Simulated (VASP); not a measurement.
Cu: single point with PBEsol

Crystal: Cu.

```xyz
1
Lattice="1.2606 0.7278 2.0564 -1.2606 0.7278 2.0564 0.0000 -1.4556 2.0564" Properties=species:S:1:pos:R:3 pbc="T T T"
Cu    0.0000    0.0000    0.0000
```

```json
{
 "Program": "VASP 6.6.1",
 "Task": "single point",
 "Functional": "PBEsol",
 "Potentials or basis": "VASP PAW PBE potentials, release 64 (Cu)",
 "Cutoff": "600 eV",
 "k mesh": "9 × 9 × 9",
 "Occupations": "gaussian, width 0.1 eV",
 "Spin": "no spin polarisation"
}
```

```yaml
Pressure: 0.7 GPa
Band_gap_on_the_k_mesh: zero (an odd number of electrons rules out a gap without spin polarisation)
```

Stress tensor (GPa, compression positive):
```
0.67 0.00 0.00
0.00 0.67 0.00
0.00 0.00 0.88
```

Levels at points of the mesh, in eV from the Fermi level:
```csv
k point,band 2,band 3,band 4,band 5,band 6,band 7,band 8,band 9,band 10,band 11
"(0.00, 0.00, 0.00)",-3.21,-3.21,-3.21,-2.32,-2.32,22.86,25.79,25.79,25.84,28.31
```

Wall time 7.9 s on 1 thread of Intel(R) Xeon(R) Platinum 8488C (Sapphire Rapids), with other jobs on the host, peak memory 0.13 GiB.

Caveat: the PAW data sets were made with another functional, which shifts forces and pressure a little.
